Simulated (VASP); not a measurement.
# Mn2PdCl (P4/mmm) in VASP: relaxation of cell and atoms with PBE

Aim: the relaxation of cell and atoms of Mn2PdCl with PBE.

Everything below comes from runs of VASP 6.6.1. Logs are shortened: lines on timing, memory, paths and dates and some standing lists are left out, and cuts for length are marked.

### Step 1. The cell of the first run

Symmetry: P4/mmm, No. 123, tetragonal system. Conventional cell: a = 2.994 Å, b = 2.994 Å, c = 6.675 Å, α = 90.00°, β = 90.00°, γ = 90.00°. Within 3.4 Å of Mn (site symmetry 4mm) lie 4 Cl at 2.59 Å and 4 Pd at 2.81 Å and 5 Mn at 2.97 to 2.99 Å. Pd (site symmetry 4/mmm) has 8 Mn at 2.81 Å and 4 Pd at 2.99 Å and 2 Cl at 3.34 Å within 3.7 Å. Within 3.4 Å of Cl (site symmetry 4/mmm) lie 8 Mn at 2.59 Å and 4 Cl at 2.99 Å and 2 Pd at 3.34 Å.

The cell was generated, and may not be a known phase.

### Step 2. Relaxation of cell and atoms, PBE, collinear spin, antiferromagnetic start

INCAR reads:

```
SYSTEM = Mn2PdCl
ALGO = Normal
EDIFF = 1E-7
EDIFFG = -0.04
ENCUT = 500
GGA = PE
GGA_COMPAT = .FALSE.
IBRION = 2
ISIF = 3
ISMEAR = 0
ISPIN = 2
LASPH = .TRUE.
LCHARG = .FALSE.
LMAXMIX = 4
LORBIT = 11
LREAL = .FALSE.
LWAVE = .FALSE.
MAGMOM = -4 4 0 0
NELM = 200
NELMIN = 4
NSW = 90
PREC = Accurate
SIGMA = 0.1
```

KPOINTS reads:

```
k-points
0
G
  6 6 4
  0 0 0
```

POSCAR reads:

```
Mn2PdCl
1.0
    2.9935839000      0.0000000000      0.0000000000
    0.0000000000      2.9935839000      0.0000000000
    0.0000000000      0.0000000000      6.6749496900
Mn Pd Cl
2 1 1
Direct
    0.0000000000      0.0000000000      0.7228378100
    0.0000000000      0.0000000000      0.2771621900
    0.5000000000      0.5000000000      0.0000000000
    0.5000000000      0.5000000000      0.5000000000
```

Potentials or basis: VASP PAW PBE potentials, release 64 (Mn_pv, Pd, Cl).

Started as:

```
cat potpaw_PBE.64/Mn_pv/POTCAR potpaw_PBE.64/Pd/POTCAR potpaw_PBE.64/Cl/POTCAR > POTCAR
mpirun -np 1 vasp_std > vasp.out
```

OUTCAR:

```text
SYSTEM = Mn2PdCl
   EDIFF = 1E-7
   EDIFFG = -0.04
   ENCUT = 500
   GGA = PE
   IBRION = 2
   ISIF = 3
   ISMEAR = 0
   ISPIN = 2
   LASPH = .TRUE.
   LORBIT = 11
   LREAL = .FALSE.
   NELM = 200
   NELMIN = 4
   NSW = 90
   PREC = Accurate

 ion  position               nearest neighbor table
   1  0.000  0.000  0.723-   4 2.59   4 2.59   4 2.59   4 2.59   3 2.81   3 2.81   3 2.81   3 2.81
                             2 2.97
   2  0.000  0.000  0.277-   4 2.59   4 2.59   4 2.59   4 2.59   3 2.81   3 2.81   3 2.81   3 2.81
                             1 2.97
   3  0.500  0.500  0.000-   1 2.81   2 2.81   1 2.81   2 2.81   1 2.81   2 2.81   1 2.81   2 2.81

   4  0.500  0.500  0.500-   1 2.59   2 2.59   1 2.59   2 2.59   1 2.59   2 2.59   1 2.59   2 2.59

  LATTYP: Found a simple tetragonal cell.
 ALAT       =     2.9935839000
 C/A-ratio  =     2.2297520006

  Lattice vectors:

 A1 = (   2.9935839000,   0.0000000000,   0.0000000000)
 A2 = (   0.0000000000,   2.9935839000,   0.0000000000)
 A3 = (   0.0000000000,   0.0000000000,   6.6749496900)

Analysis of symmetry for initial positions (statically):
=====================================================================
 Subroutine PRICEL returns:
 Original cell was already a primitive cell.

 Routine SETGRP: Setting up the symmetry group for a
 simple tetragonal supercell.

 Subroutine GETGRP returns: Found 16 space group operations
 (whereof 16 operations were pure point group operations)
 out of a pool of 16 trial point group operations.

The static configuration has the point symmetry D_4h.

Analysis of symmetry for dynamics (positions and initial velocities):
=====================================================================
 Subroutine PRICEL returns:
 Original cell was already a primitive cell.

 Routine SETGRP: Setting up the symmetry group for a
 simple tetragonal supercell.

 Subroutine GETGRP returns: Found 16 space group operations
 (whereof 16 operations were pure point group operations)
 out of a pool of 16 trial point group operations.

The dynamic configuration has the point symmetry D_4h.

Analysis of structural, dynamic, and magnetic symmetry:
=====================================================================
 Subroutine PRICEL returns:
 Original cell was already a primitive cell.

 Routine SETGRP: Setting up the symmetry group for a
 simple tetragonal supercell.

 Subroutine GETGRP returns: Found 16 space group operations
 (whereof 16 operations were pure point group operations)
 out of a pool of 16 trial point group operations.

The overall configuration has the point symmetry D_4h.

 Subroutine INISYM returns: Found 16 space group operations
 (whereof 16 operations are pure point group operations),
 and found     1 'primitive' translations

----------------------------------------------------------------------------------------

                                     Primitive cell

  volume of cell :      59.8179

  direct lattice vectors                    reciprocal lattice vectors
     2.993583900  0.000000000  0.000000000     0.334047761  0.000000000  0.000000000
     0.000000000  2.993583900  0.000000000     0.000000000  0.334047761  0.000000000
     0.000000000  0.000000000  6.674949690     0.000000000  0.000000000  0.149813863

  length of vectors
     2.993583900  2.993583900  6.674949690     0.334047761  0.334047761  0.149813863

  position of ions in fractional coordinates (direct lattice)
     0.000000000  0.000000000  0.722837810
     0.000000000  0.000000000  0.277162190
     0.500000000  0.500000000  0.000000000
     0.500000000  0.500000000  0.500000000

  ion indices of the primitive-cell ions
   primitive index   ion index
                 1           1
                 2           2
                 3           3
                 4           4

----------------------------------------------------------------------------------------

 KPOINTS: k-points

Automatic generation of k-mesh.
 Grid dimensions read from file:
 generate k-points for:    6    6    4

 Generating k-lattice:

  Cartesian coordinates                     Fractional coordinates (reciprocal lattice)
     0.055674627  0.000000000  0.000000000     0.166666667  0.000000000  0.000000000
     0.000000000  0.055674627  0.000000000     0.000000000  0.166666667  0.000000000
     0.000000000  0.000000000  0.037453466     0.000000000  0.000000000  0.250000000

  Length of vectors
     0.055674627  0.055674627  0.037453466

  Shift w.r.t. Gamma in fractional coordinates (k-lattice)
     0.000000000  0.000000000  0.000000000

 Subroutine IBZKPT returns following result:
 ===========================================

 Found     30 irreducible k-points:

 Following reciprocal coordinates:
            Coordinates               Weight
  0.000000  0.000000  0.000000      1.000000
  0.166667  0.000000  0.000000      4.000000
  0.333333  0.000000  0.000000      4.000000
  0.500000  0.000000  0.000000      2.000000
  0.166667  0.166667  0.000000      4.000000
  0.333333  0.166667  0.000000      8.000000
[... 16 lines left out ...]
  0.333333  0.000000  0.500000      4.000000
  0.500000  0.000000  0.500000      2.000000
 [... further k-points ...]
   k-points           NKPTS =     30   k-points in BZ     NKDIM =     30   number of bands    NBANDS=     25
   number of dos      NEDOS =    301   number of ions     NIONS =      4
   total plane-waves  NPLWV =  28800
   dimension x,y,z NGX =    24 NGY =   24 NGZ =   50
   dimension x,y,z NGXF=    48 NGYF=   48 NGZF=  100
   ions per type =               2   1   1
   NGX,Y,Z   is equivalent  to a cutoff of  13.33, 13.33, 12.45 a.u.
   NGXF,Y,Z  is equivalent  to a cutoff of  26.66, 26.66, 24.91 a.u.
 SYSTEM =  Mn2PdCl
   PREC   = accura    normal or accurate (medium, high low for compatibility)
   ISTART =      0    job   : 0-new  1-cont  2-samecut
   ICHARG =      2    charge: 1-file 2-atom 10-const
   ISPIN  =      2    spin polarized calculation?
   LNONCOLLINEAR =      F non collinear calculations
   LSORBIT =      F    spin-orbit coupling
   LASPH  =      T    aspherical Exc in radial PAW
   ENCUT  =  500.0 eV  36.75 Ry    6.06 a.u.   5.46  5.46 12.17*2*pi/ulx,y,z
   NELM   =    200;   NELMIN=  4; NELMDL= -5     # of ELM steps
   EDIFF  = 0.1E-06   stopping-criterion for ELM
   LREAL  =      F    real-space projection
   EDIFFG = -.4E-01   stopping-criterion for IOM
   NSW    =     90    number of steps for IOM
   IBRION =      2    ionic relax: 0-MD 1-quasi-New 2-CG
   NFREE  =      1    steps in history (QN), initial steepest desc. (CG)
   ISIF   =      3    stress and relaxation
   ISYM   =      2    0-nonsym 1-usesym 2-fastsym
   POTIM  = 0.5000    time-step for ionic-motion
   TEBEG  =    0.0;   TEEND  =   0.0 temperature during run
   PSTRESS=    0.0 pullay stress
   NELECT =      43.0000    total number of electrons
   NUPDOWN=      -1.0000    fix difference up-down
   EMIN   =  10.00;   EMAX   =-10.00  energy-range for DOS
   EFERMI =   0.00;   METHOD = LEGACY
   ISMEAR =     0;   SIGMA  =   0.10  broadening in eV -4-tet -1-fermi 0-gaus
   EFERMI_NEDOS =   21; number of points for ismear=-14 and -15
   IALGO  =     38    algorithm
   IMIX   =      4    mixing-type and parameters
     AMIX     =   0.40;   BMIX     =  1.00
     AMIX_MAG =   1.60;   BMIX_MAG =  1.00
  volume/ion in A,a.u.               =      14.95       100.92
  Fermi-wavevector in a.u.,A,eV,Ry     =   1.466518  2.771317 29.261705  2.150675
  Thomas-Fermi vector in A             =   2.582246
   LORBIT       =     11    0 simple, 1 ext, 2 COOP (PROOUT), +10 PAW based schemes
   GGA     = PE    functional components
   LHFCALC =     F    Hartree Fock is set to
   AEXX    =    0.0000 exact exchange contribution
   IVDW    =     0    specifies the selected vdW correction
   LEPSILON=     F    determine dielectric tensor
   LRPA    =     F    only Hartree local field effects (RPA)
 conjugate gradient relaxation of ions
 spin polarized calculation
 Gauss-broadening in eV      SIGMA  =   0.10
  energy-cutoff  :      500.00
  volume of cell :       59.82
 maximum number of plane-waves:      1544
 NGX is ok and might be reduce to    24
   NGX = 11   NGY = 11   NGZ = 25

--------------------------------------- Ionic step        1  -------------------------------------------

 number of electron      43.0000012 magnetization      -0.0000000

 number of electron      43.0000012 magnetization       0.0000000

 Free energy of the ion-electron system (eV)
  ---------------------------------------------------
  ext. energy  EPLUGINS =         0.00000000
  ---------------------------------------------------
  free energy    TOTEN  =       -24.58496050 eV

  energy without entropy =      -24.55454053  energy(sigma->0) =      -24.56975051

------------------------ aborting loop because EDIFF is reached ----------------------------------------

  FORCE on cell =-STRESS in cart. coord.  units (eV):
  Direction    XX          YY          ZZ          XY          YZ          ZX
  --------------------------------------------------------------------------------------
  -------------------------------------------------------------------------------------
  Total        0.4122307      0.4122307      1.8321280      0.0000000      0.0000000      0.0000000
  in kB       11.0412963     11.0412963     49.0722001      0.0000000      0.0000000      0.0000000
  external PRESSURE =      23.7182642 kB  Pullay stress =       0.0000000 kB
[... 97 lines left out ...]
  FREE ENERGIE OF THE ION-ELECTRON SYSTEM (eV)
  ---------------------------------------------------
  free  energy   TOTEN  =       -25.1269628171 eV

  energy  without entropy=      -25.1033135158  energy(sigma->0) =      -25.11513817

[... ionic steps 4 to 8 ...]

--------------------------------------- Ionic step        9  -------------------------------------------

 number of electron      42.9999999 magnetization       0.0000000

------------------------ aborting loop because EDIFF is reached ----------------------------------------

  FORCE on cell =-STRESS in cart. coord.  units (eV):
  Direction    XX          YY          ZZ          XY          YZ          ZX
  --------------------------------------------------------------------------------------
  -------------------------------------------------------------------------------------
  Total       -0.0308631     -0.0308631      0.0287248      0.0000000      0.0000000      0.0000000
  in kB       -0.7165303     -0.7165303      0.6668868      0.0000000      0.0000000      0.0000000
  external PRESSURE =      -0.2553912 kB  Pullay stress =       0.0000000 kB
[... 65 lines left out ...]
--------------------------------------- Ionic step       11  -------------------------------------------

 number of electron      43.0000003 magnetization      -0.0000000

 number of electron      43.0000003 magnetization       0.0000000

 Free energy of the ion-electron system (eV)
  ---------------------------------------------------
  ext. energy  EPLUGINS =         0.00000000
  ---------------------------------------------------
  free energy    TOTEN  =       -25.26549367 eV

  energy without entropy =      -25.25112721  energy(sigma->0) =      -25.25831044

 E-fermi :   7.1772     XC(G=0): -11.1926

 val. band max:        7.1716759211   @ k =   0.3333   0.1667   0.5000
 cond. band min:       7.1946776612   @ k =   0.5000   0.5000   0.0000
 fundamental gap:      0.0230017401
 Fermi energy:         7.1772471101

 spin component 1

 k-point     1 :       0.0000    0.0000    0.0000
  band No.  band energies     occupation
      1     -43.1296      1.00000
      2     -43.1296      1.00000
      3     -43.1187      1.00000
      4     -38.7978      1.00000
      5     -38.7626      1.00000
      6     -38.7626      1.00000
[... 661 lines left out ...]
     24       8.1741      0.00000
     25       8.6969      0.00000

 [... further k-points ...]

 spin component 2

 k-point     1 :       0.0000    0.0000    0.0000
  band No.  band energies     occupation
      1     -43.1296      1.00000
      2     -43.1296      1.00000
      3     -43.1187      1.00000
      4     -38.7978      1.00000
      5     -38.7626      1.00000
      6     -38.7626      1.00000
[... 661 lines left out ...]
     24       8.1741      0.00000
     25       8.6969      0.00000

 [... further k-points ...]

------------------------ aborting loop because EDIFF is reached ----------------------------------------

  FORCE on cell =-STRESS in cart. coord.  units (eV):
  Direction    XX          YY          ZZ          XY          YZ          ZX
  --------------------------------------------------------------------------------------
  -------------------------------------------------------------------------------------
  Total        0.0488582      0.0488582      0.1405819      0.0000000     -0.0000000      0.0000000
  in kB        1.1335091      1.1335091      3.2614986      0.0000000     -0.0000000      0.0000000
  external PRESSURE =       1.8428389 kB  Pullay stress =       0.0000000 kB
[... 19 lines left out ...]
  FREE ENERGIE OF THE ION-ELECTRON SYSTEM (eV)
  ---------------------------------------------------
  free  energy   TOTEN  =       -25.2654936730 eV

  energy  without entropy=      -25.2511272111  energy(sigma->0) =      -25.25831044

 reached required accuracy - stopping structural energy minimisation

 total charge

# of ion       s       p       d       tot
------------------------------------------
    1        0.280   6.141   4.952  11.372
    2        0.280   6.141   4.952  11.372
    3        0.552   0.460   8.519   9.532
    4        1.620   3.467   0.000   5.088
--------------------------------------------------
tot          2.732  16.209  18.423  37.364

 magnetization (x)

# of ion       s       p       d       tot
------------------------------------------
    1       -0.041  -0.016  -4.041  -4.098
    2        0.041   0.016   4.041   4.098
    3        0.000   0.000   0.000   0.000
    4        0.000   0.000   0.000   0.000
--------------------------------------------------
tot          0.000   0.000   0.000   0.000
```

It took 17 min on 1 thread of Intel Xeon 8259CL, shared host; peak memory 0.22 GiB.

What came out:

| Quantity | Value |
| --- | --- |
| Free energy | -25.2655 eV |
| Relaxed volume | 17.26 Å³/atom |
| Relaxed cell | a = 3.174 Å, b = 3.174 Å, c = 6.857 Å, α = 90.00°, β = 90.00°, γ = 90.00° |
| Space group after relaxing (to 0.1 Å) | P4/mmm (No. 123) |
| Energy gained by relaxing | 170.1 meV/atom |
| Ionic steps | 11 |
| Pressure after relaxing | 0.2 GPa |
| Largest force after relaxing | 0.030 eV/Å |
| Net moment | 0.00 μB per cell |
| Site moments | Mn -4.10, +4.10; Pd +0.00; Cl +0.00 μB |
| Valence electrons inside the program's atomic spheres | Mn 11.37; Pd 9.53; Cl 5.09 |

Forces on the atoms (eV/Å):
```
Mn   0.000  0.000  0.030
Mn   0.000  0.000 -0.030
Pd   0.000  0.000  0.000
Cl   0.000  0.000  0.000
```

Step by step:
```csv
step,energy change (eV),largest force (eV/Å),pressure (GPa),volume (Å³)
1,0.0000,1.2952,2.37,59.82
2,-0.1904,1.1411,1.18,61.75
3,-0.5420,0.6670,-1.66,67.72
4,-0.5701,0.3425,-2.70,70.29
5,-0.5992,0.4004,3.28,66.86
6,-0.6182,0.0868,0.75,68.13
7,-0.6630,0.0020,0.30,68.62
8,-0.6793,0.0941,-0.06,69.05
9,-0.6794,0.0877,-0.03,69.01
10,-0.6794,0.0899,-0.01,69.02
11,-0.6805,0.0298,0.18,69.06
```

Final structure:
```
Mn Pd Cl
1.0
     3.17361    0.00000    0.00000
     0.00000    3.17361    0.00000
     0.00000    0.00000    6.85672
Mn Pd Cl
2 1 1
Direct
  0.00000 0.00000 0.78351
  0.00000 0.00000 0.21649
  0.50000 0.50000 0.00000
  0.50000 0.50000 0.50000
```

Caveat: the volume moved by over 15 % at a fixed basis, so the end points are rough. With open d or f shells a metallic result of PBE can be an artefact of self-interaction; +U or a hybrid may open a gap.
